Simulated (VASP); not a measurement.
Here is a VASP 6.6.1 calculation.

File INCAR:

```
PREC     = Accurate       # precision mode
ENCUT    = 500            # plane-wave cutoff, eV
EDIFF    = 1E-6           # SCF threshold, eV
ISMEAR   = 0              # smearing method
SIGMA    = 0.05           # smearing width, eV
LREAL    = False          # projectors in reciprocal space
LASPH    = True           # aspherical terms in the spheres
NELM     = 200            # most SCF steps
ALGO     = Normal         # electronic algorithm
ISIF     = 2              # what is computed and relaxed
LWAVE    = False          # write WAVECAR
LCHARG   = True           # write CHGCAR
ISPIN    = 2              # spin polarisation
MAGMOM   = 1.63 -0.11     # initial moments
LORBIT   = 11             # projections on sites
LMAXMIX  = 4              # l up to which the mixer works
LDAU     = True           # DFT+U
LDAUTYPE = 1            
LDAUL    = 2 -1           # shell
LDAUU    = 6 0            # U, eV
LDAUJ    = 0.9 0        
LDAUPRINT= 1            
GGA      = CA             # functional
LELF     = True           # ELF
LVHAR    = True         
NBANDS   = 21             # bands
GGA_COMPAT= False
```

KPOINTS

```
regular mesh
0
Gamma
  5 5 5
```

POSCAR

```
TeRu
1.0
    0.0000000000      3.1139297200      3.1139297200
    3.1139297200      0.0000000000      3.1139297200
    3.1139297200      3.1139297200      0.0000000000
Ru Te
1 1
Direct
    0.0000000000      0.0000000000      0.0000000000
    0.2500000000      0.2500000000      0.2500000000
```

Potentials or basis: VASP PAW LDA potentials, release 64 (Ru_pv, Te).

Run with:

```sh
$ cat potpaw_LDA.64/Ru_pv/POTCAR potpaw_LDA.64/Te/POTCAR > POTCAR
$ mpirun -np 1 vasp_std > vasp.out
```

(1) Predict the site moments.

(2) What does it give for the pressure?

(3) Predict the band gap on the k mesh.

(4) Estimate the net moment.

Answers

(1) Ru +2.01; Te -0.20 μB.

(2) -3.5 GPa.

(3) zero (filled and empty bands overlap).

(4) 2.00 μB per cell.

Caveat: the cell stands under tension; spin-orbit coupling is left out, which moves the levels of the heavy elements; the U is typed as a test and isn't derived for this compound.

The LDA+U single point behind this (2 atoms in its input) took 28 s (wall time) on one MPI rank of Intel Xeon (Emerald Rapids). The host was shared with other jobs.
